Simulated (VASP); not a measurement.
# TiAl36N36 (a cell with a defect) in VASP: a series of runs

The runs below take TiAl36N36 (a cell with a defect) through single point, with PBE.

All numbers are computed with VASP 6.6.1; they aren't measurements. Logs are shortened: lines on timing, memory, paths and dates and some standing lists are left out, and cuts for length are marked.

### 1 The cell of the first run

The cell holds a defect, 73 atoms: a = 9.389 Å, b = 9.389 Å, c = 10.035 Å, α = 90.00°, β = 90.00°, γ = 120.00°.

### 2 Single point, PBE

The input, INCAR:

```
PREC = Accurate ; ENCUT = 520
EDIFF = 1E-6 ; ISMEAR = -1
SIGMA = 0.01 ; LREAL = Auto
LASPH = True ; NELM = 120
ALGO = Normal ; ISIF = 2
LWAVE = False ; LCHARG = False
GGA = PE ; NBANDS = 192
NELECT = 298.0 ; GGA_COMPAT = False
```

The input, KPOINTS:

```
Automatic mesh
0
Gamma
  1 1 1
  0.25 0.25 0.25
```

The input, POSCAR:

```
TiAl36N36
1.0
    9.3892708692      0.0000000883      0.0000000000
   -4.6946355111      8.1313470516      0.0000000000
    0.0000000000      0.0000000000     10.0348065900
Al N Ti
36 36 1
Direct
    0.2219521552      0.1113958164      0.2504197767
    0.1116124757      0.2222886827      0.5009779356
    0.2220076889      0.1116521141      0.7476212243
    0.1117310279      0.2221219807      1.0001415503
    0.2217297729      0.4441309180      0.2509905204
    0.1119980816      0.5553028459      0.5009887718
    0.2206726915      0.4433586368      0.7527996740
    0.1118833479      0.5559975189      1.0002992209
    0.2217081263      0.7770246180      0.2504930476
    0.1124791138      0.8892211905      0.5010711183
    0.2219989358      0.7764522796      0.7476451128
    0.1169385512      0.8917170502      0.9923671920
    0.5564993765      0.1117867991      0.2504764849
    0.4442345879      0.2208319522      0.5010293892
    0.5571522035      0.1116571650      0.7477151653
    0.4420703429      0.2170684680      0.9926310277
    0.5441842993      0.4193524488      0.2287382800
    0.4329478389      0.5499456457      0.5088351718
    0.5550562390      0.4431592558      0.7525081881
    0.4439550700      0.5556705764      0.9984608543
    0.5425341587      0.7915966441      0.2324316523
    0.4439393063      0.8896935876      0.5010005889
    0.5550866121      0.7783875661      0.7523999556
    0.4421830950      0.8914520367      0.9928809858
    0.8896952944      0.1122254307      0.2510083582
    0.7783069611      0.2217516962      0.5009728497
    0.8904470526      0.1133033451      0.7528980095
    0.7776347453      0.2218311173      1.0003537973
    0.8900920141      0.4434643662      0.2510831226
    0.7853249307      0.5479967595      0.5109669069
    0.8908531607      0.4427919900      0.7531396479
    0.7786721335      0.5542945163      0.9973964733
    0.9133738008      0.7891287968      0.2258005681
    0.7839839811      0.9014740046      0.5094265954
    0.8903484320      0.7784105128      0.7526187372
    0.7779141278      0.8900344390      0.9980380042
    0.2224979003      0.1109165072      0.4398981616
    0.1120440345      0.2217428616      0.1910955464
    0.2215848388      0.1121528317      0.9368382862
    0.1112248235      0.2224840212      0.6906673413
    0.2204368342      0.4432035426      0.4405090524
    0.1121675768      0.5561706759      0.1911515819
    0.2223607124      0.4445681920      0.9429514883
    0.1113935781      0.5543275045      0.6906327098
    0.2221298797      0.7778269773      0.4400977833
    0.1252706665      0.8959415358      0.1831964601
    0.2215588431      0.7762877310      0.9368812194
    0.1107072634      0.8881975881      0.6903611704
    0.5557923573      0.1114323707      0.4400906985
    0.4374770152      0.2082303081      0.1833278034
    0.5573180525      0.1121763491      0.9369860181
    0.4453561683      0.2227878690      0.6902586521
    0.5566170066      0.4444232385      0.4408114927
    0.4500370606      0.5588401119      0.1931976913
    0.5549109680      0.4435530426      0.9442656007
    0.4445553560      0.5552619875      0.6951685360
    0.5551172719      0.7790137593      0.4388934150
    0.4374488137      0.8960295601      0.1833496600
    0.5549685270      0.7786645147      0.9437749068
    0.4452734964      0.8883567061      0.6901569276
    0.8906673076      0.1135666353      0.4405501723
    0.7774000101      0.2214073754      0.1911920207
    0.8893020626      0.1116334430      0.9429139944
    0.7792557525      0.2222388006      0.6906106402
    0.8908206496      0.4429181167      0.4407913007
    0.7766536818      0.5561477690      0.1918073631
    0.8896031616      0.4440517623      0.9428048941
    0.7788947491      0.5546158995      0.6966533512
    0.8884628323      0.7768697648      0.4415321116
    0.7749260988      0.8843648814      0.1926806808
    0.8900322122      0.7785132403      0.9447436340
    0.7783979542      0.8892680978      0.6956310581
    0.6689875095      0.6663803919      0.3401595582
```

Potentials or basis: VASP PAW PBE potentials, release 64 (Al, N, Ti_sv).

The run is started by

```sh
cat potpaw_PBE.64/Al/POTCAR potpaw_PBE.64/N/POTCAR potpaw_PBE.64/Ti_sv/POTCAR > POTCAR
mpirun -np 1 vasp_std > vasp.out
```

OUTCAR:

```text
PREC = Accurate
   ENCUT = 520
   EDIFF = 1E-6
   ISMEAR = -1
   LREAL = Auto
   LASPH = True
   NELM = 120
   ISIF = 2
   GGA = PE
   NELECT = 298.0

 ion  position               nearest neighbor table
   1  0.222  0.111  0.250-  46 1.88  50 1.88  38 1.89  37 1.90  17 2.97  33 2.97   4 3.09   2 3.09
                            10 3.10  14 3.10  25 3.12   5 3.13   9 3.14  13 3.14  16 3.15  12 3.15
   2  0.112  0.222  0.501-  41 1.90  61 1.90  40 1.90  37 1.91  34 3.05  18 3.05   3 3.06   5 3.09
                            25 3.09   1 3.09   7 3.10  27 3.10   6 3.12  26 3.13  14 3.13  10 3.13
   3  0.222  0.112  0.748-  40 1.89  39 1.90  52 1.91  48 1.91  12 3.04  16 3.04   2 3.06  14 3.06
                            10 3.06   4 3.11  19 3.12   7 3.12  27 3.12  35 3.12  15 3.15  11 3.15
   4  0.112  0.222  0.000-  39 1.90  63 1.90  43 1.90  38 1.92  27 3.06   7 3.07   1 3.09   5 3.10
                            25 3.10   3 3.11  20 3.13  36 3.13  16 3.13  12 3.13   8 3.13  28 3.14
   5  0.222  0.444  0.251-  42 1.90  41 1.90  38 1.91  54 1.94   6 3.09   2 3.09   8 3.09   4 3.10
                            18 3.11  29 3.11  20 3.11  25 3.12   1 3.13   9 3.13  21 3.15  17 3.16
   6  0.112  0.555  0.501-  41 1.89  65 1.90  44 1.90  45 1.91  30 3.04  18 3.04  11 3.06   5 3.09
                            29 3.09   9 3.09   7 3.10  31 3.10   2 3.12  22 3.13  26 3.13  10 3.13
   7  0.221  0.443  0.753-  44 1.90  40 1.90  43 1.91  56 1.91  18 3.00  20 3.06   4 3.07   8 3.07
                            31 3.09   6 3.10  27 3.10   2 3.10   3 3.12  11 3.12  19 3.14  23 3.14
   8  0.112  0.556  0.000-  43 1.89  67 1.90  47 1.90  42 1.92  31 3.06   7 3.07   9 3.09   5 3.09
                            29 3.10  11 3.11  20 3.12  32 3.12  24 3.13  12 3.13   4 3.13  28 3.14
   9  0.222  0.777  0.250-  46 1.88  58 1.88  42 1.89  45 1.90  21 2.95  33 2.96   8 3.09  10 3.09
[... 77 lines left out ...]
  59  0.555  0.779  0.944-  36 1.89  20 1.89  24 1.90  23 1.92
  60  0.445  0.888  0.690-  23 1.89  22 1.90  11 1.90  15 1.91
  61  0.891  0.114  0.441-  34 1.86  26 1.89   2 1.90  25 1.90
  62  0.777  0.221  0.191-  13 1.89  25 1.90  29 1.90  28 1.92
  63  0.889  0.112  0.943-  36 1.88  28 1.89   4 1.90  27 1.91
  64  0.779  0.222  0.691-  15 1.89  27 1.90  31 1.90  26 1.90
  65  0.891  0.443  0.441-  30 1.85  26 1.90   6 1.90  29 1.90
  66  0.777  0.556  0.192-  29 1.93  33 1.93  17 1.94  32 1.95  73 2.31
  67  0.890  0.444  0.943-  32 1.88  28 1.90   8 1.90  31 1.90
  68  0.779  0.555  0.697-  30 1.87  35 1.90  19 1.90  31 1.91
  69  0.888  0.777  0.442-  10 1.92  34 1.99  30 1.99  73 2.05  33 2.17
  70  0.775  0.884  0.193-  33 1.94  25 1.94  21 1.94  36 1.95  73 2.31
  71  0.890  0.779  0.945-  36 1.90  32 1.90  12 1.91  35 1.93
  72  0.778  0.889  0.696-  34 1.87  35 1.90  23 1.90  27 1.91
  73  0.669  0.666  0.340-  69 2.05  53 2.07  57 2.09  33 2.29  17 2.30  70 2.31  54 2.31  66 2.31
                            21 2.31  34 2.56  18 2.56  30 2.57

  LATTYP: Found a hexagonal cell.
 ALAT       =     9.3892708692
 C/A-ratio  =     1.0687524867

  Lattice vectors:

 A1 = (   9.3892708692,   0.0000000883,   0.0000000000)
 A2 = (  -4.6946355111,   8.1313470516,   0.0000000000)
 A3 = (   0.0000000000,   0.0000000000,  10.0348065900)

Analysis of symmetry for initial positions (statically):
=====================================================================
 Subroutine PRICEL returns:
 Original cell was already a primitive cell.

 Routine SETGRP: Setting up the symmetry group for a
 hexagonal supercell.

 Subroutine GETGRP returns: Found  1 space group operations
 (whereof  1 operations were pure point group operations)
 out of a pool of 24 trial point group operations.

The static configuration has the point symmetry C_1 .

Analysis of symmetry for dynamics (positions and initial velocities):
=====================================================================
 Subroutine PRICEL returns:
 Original cell was already a primitive cell.

 Routine SETGRP: Setting up the symmetry group for a
 hexagonal supercell.

 Subroutine GETGRP returns: Found  1 space group operations
 (whereof  1 operations were pure point group operations)
 out of a pool of 24 trial point group operations.

The dynamic configuration has the point symmetry C_1 .

 Subroutine INISYM returns: Found  1 space group operations
 (whereof  1 operations are pure point group operations),
 and found     1 'primitive' translations

[... 197 lines left out ...]
  0.250000  0.500000  0.250000      2.000000
  0.500000 -0.250000  0.250000      2.000000
   k-points           NKPTS =      6   k-points in BZ     NKDIM =      6   number of bands    NBANDS=    192
   number of dos      NEDOS =    301   number of ions     NIONS =     73
   total plane-waves  NPLWV = 392000
   dimension x,y,z NGX =    70 NGY =   70 NGZ =   80
   dimension x,y,z NGXF=   140 NGYF=  140 NGZF=  160
   ions per type =              36  36   1
   NGX,Y,Z   is equivalent  to a cutoff of  12.39, 12.39, 13.25 a.u.
   NGXF,Y,Z  is equivalent  to a cutoff of  24.79, 24.79, 26.51 a.u.
 SYSTEM =  unknown system
   PREC   = accura    normal or accurate (medium, high low for compatibility)
   ISTART =      0    job   : 0-new  1-cont  2-samecut
   ICHARG =      2    charge: 1-file 2-atom 10-const
   ISPIN  =      1    spin polarized calculation?
   LNONCOLLINEAR =      F non collinear calculations
   LSORBIT =      F    spin-orbit coupling
   LASPH  =      T    aspherical Exc in radial PAW
   ENCUT  =  520.0 eV  38.22 Ry    6.18 a.u.  17.46 17.46 18.66*2*pi/ulx,y,z
   NELM   =    120;   NELMIN=  2; NELMDL= -5     # of ELM steps
   EDIFF  = 0.1E-05   stopping-criterion for ELM
   LREAL  =      T    real-space projection
   EDIFFG = 0.1E-04   stopping-criterion for IOM
   NSW    =      0    number of steps for IOM
   IBRION =     -1    ionic relax: 0-MD 1-quasi-New 2-CG
   NFREE  =      0    steps in history (QN), initial steepest desc. (CG)
   ISIF   =      2    stress and relaxation
   ISYM   =      2    0-nonsym 1-usesym 2-fastsym
   POTIM  = 0.5000    time-step for ionic-motion
   TEBEG  =    0.0;   TEEND  =   0.0 temperature during run
   PSTRESS=    0.0 pullay stress
   NELECT =     298.0000    total number of electrons
   NUPDOWN=      -1.0000    fix difference up-down
   EMIN   =  10.00;   EMAX   =-10.00  energy-range for DOS
   EFERMI =   0.00;   METHOD = LEGACY
   ISMEAR =    -1;   SIGMA  =   0.01  broadening in eV -4-tet -1-fermi 0-gaus
   EFERMI_NEDOS =   21; number of points for ismear=-14 and -15
   IALGO  =     38    algorithm
   IMIX   =      4    mixing-type and parameters
     AMIX     =   0.40;   BMIX     =  1.00
     AMIX_MAG =   1.60;   BMIX_MAG =  1.00
  volume/ion in A,a.u.               =      10.49        70.82
  Fermi-wavevector in a.u.,A,eV,Ry     =   1.195031  2.258281 19.430464  1.428099
  Thomas-Fermi vector in A             =   2.331006
   LORBIT       =      0    0 simple, 1 ext, 2 COOP (PROOUT), +10 PAW based schemes
   GGA     = PE    functional components
   LHFCALC =     F    Hartree Fock is set to
   AEXX    =    0.0000 exact exchange contribution
   IVDW    =     0    specifies the selected vdW correction
   LEPSILON=     F    determine dielectric tensor
   LRPA    =     F    only Hartree local field effects (RPA)
 non-spin polarized calculation
  energy-cutoff  :      520.00
  volume of cell :      766.13
 maximum number of plane-waves:     20622
 NGX is ok and might be reduce to    70

 number of electron     297.9999997 magnetization

 Free energy of the ion-electron system (eV)
  ---------------------------------------------------
  ext. energy  EPLUGINS =         0.00000000
  ---------------------------------------------------
  free energy    TOTEN  =      -555.34101565 eV

  energy without entropy =     -555.33457683  energy(sigma->0) =     -555.33779624

 E-fermi :   9.2738     XC(G=0): -10.9101

 val. band max:        9.2447832447   @ k =   0.2500   0.5000   0.2500
 cond. band min:       9.3036573246   @ k =  -0.2500  -0.2500   0.2500
 fundamental gap:      0.0588740799
 Fermi energy:         9.2737906837

 k-point     1 :       0.2500    0.2500    0.2500
  band No.  band energies     occupation
      1     -47.9042      2.00000
      2     -24.6223      2.00000
      3     -24.3117      2.00000
      4     -24.2854      2.00000
      5      -8.6649      2.00000
      6      -8.3809      2.00000
[... 973 lines left out ...]
    160      11.9283      0.00000
    161      12.0203      0.00000
 [bands above 161 left out]

------------------------ aborting loop because EDIFF is reached ----------------------------------------

  FORCE on cell =-STRESS in cart. coord.  units (eV):
  Direction    XX          YY          ZZ          XY          YZ          ZX
  --------------------------------------------------------------------------------------
  -------------------------------------------------------------------------------------
  Total       -3.7562680     -4.7771245     -8.5978938     -1.2741591      0.0485758     -0.0718915
  in kB       -7.8553182     -9.9901905    -17.9803974     -2.6645929      0.1015844     -0.1503436
  external PRESSURE =     -11.9419687 kB  Pullay stress =       0.0000000 kB

 VOLUME and BASIS-vectors are now :
 -----------------------------------------------------------------------------
  energy-cutoff  :      520.00
  volume of cell :      766.13
      direct lattice vectors                 reciprocal lattice vectors
     9.389270869  0.000000088  0.000000000     0.106504542  0.061490427  0.000000000
    -4.694635511  8.131347052  0.000000000    -0.000000001  0.122980853  0.000000000
     0.000000000  0.000000000 10.034806590     0.000000000  0.000000000  0.099653141

 POSITION                                       TOTAL-FORCE (eV/Angst)
 -----------------------------------------------------------------------------------
      1.56101      0.90580      2.51291         0.008227     -0.005213      0.012780
      0.00440      1.80751      5.02722        -0.004296      0.003989     -0.001760
      1.56032      0.90788      7.50223         0.027206     -0.015491     -0.005550
      0.00629      1.80615      0.00142        -0.019951      0.011609      0.018354
     -0.00315      3.61138      2.51864         0.055150     -0.030455      0.000025
     -1.55536      4.51536      5.02733        -0.039296     -0.002215     -0.001448
[... 65 lines left out ...]
      3.13380      7.23095      6.98052        -0.041617      0.022951     -0.007267
      3.15289      5.41857      3.41344        -0.113217      0.044048      0.007444
 -----------------------------------------------------------------------------------
    total drift:                               -0.011917     -0.001961      0.034901

  FREE ENERGIE OF THE ION-ELECTRON SYSTEM (eV)
  ---------------------------------------------------
  free  energy   TOTEN  =      -555.3410156508 eV

  energy  without entropy=     -555.3345768331  energy(sigma->0) =     -555.33779624
```

Wall time 58 min (1 thread of Oxide Virtual Turin-like, shared host); peak memory 1.1 GiB.

Results:

```
Free energy   : -555.3410 eV
Largest force : 0.136 eV/Å
```

Forces in eV/Å, atoms in the order of the input:
```
Al   0.008 -0.005  0.013
Al  -0.004  0.004 -0.002
Al   0.027 -0.015 -0.006
Al  -0.020  0.012  0.018
Al   0.055 -0.030  0.000
Al  -0.039 -0.002 -0.001
Al   0.025 -0.020  0.005
Al  -0.026  0.014 -0.005
Al   0.023 -0.007 -0.005
Al  -0.049  0.017  0.000
Al   0.014 -0.015 -0.002
Al  -0.031  0.021  0.007
Al   0.014 -0.024 -0.006
Al  -0.041  0.031  0.005
Al   0.018 -0.006  0.004
Al  -0.038  0.018  0.006
Al  -0.047 -0.048  0.005
Al  -0.042 -0.042  0.010
Al   0.035 -0.016 -0.003
Al  -0.026  0.015  0.016
Al   0.113 -0.077  0.005
Al  -0.042  0.024 -0.002
Al   0.032 -0.019  0.018
Al  -0.023  0.017  0.006
Al   0.056 -0.032 -0.002
Al  -0.018  0.035  0.002
Al   0.032 -0.011  0.004
Al  -0.025  0.009 -0.005
Al   0.038 -0.021  0.016
Al  -0.067  0.046 -0.053
Al   0.020 -0.012 -0.005
Al  -0.031  0.016 -0.022
Al   0.035  0.060 -0.003
Al   0.017  0.047  0.007
Al   0.033 -0.022  0.003
Al  -0.025  0.017  0.013
N    0.020 -0.011  0.013
N   -0.049  0.029 -0.012
N    0.039 -0.021 -0.006
N   -0.039  0.026  0.000
N    0.030  0.005  0.006
N   -0.043  0.037 -0.002
N    0.034 -0.020 -0.009
N   -0.034  0.025  0.002
N    0.051 -0.013 -0.020
N   -0.014 -0.018 -0.005
N    0.045 -0.025  0.003
N   -0.031  0.017  0.007
N    0.041 -0.039 -0.020
N    0.013  0.024 -0.003
N    0.046 -0.030  0.002
N   -0.029  0.021  0.001
N    0.012 -0.046 -0.019
N   -0.037 -0.050 -0.003
N    0.053 -0.021  0.004
N   -0.038  0.031 -0.009
N    0.079 -0.046  0.065
N   -0.063  0.035  0.000
N    0.031 -0.026 -0.016
N   -0.035  0.023 -0.019
N    0.012 -0.027  0.008
N   -0.057  0.027 -0.003
N    0.032 -0.019 -0.008
N   -0.041  0.022  0.002
N    0.054 -0.032 -0.013
N   -0.043  0.037  0.001
N    0.037 -0.022  0.014
N   -0.039  0.020  0.008
N    0.061  0.016 -0.013
N    0.023  0.053 -0.002
N    0.037 -0.026  0.005
N   -0.042  0.023 -0.007
Ti  -0.113  0.044  0.007
```

Caveat: the cell carries a net charge on a neutralising background, which shifts energy and pressure; the cell is charged against a uniform background, so pressure and absolute levels hang on convention.

[end of part 1 of 2]
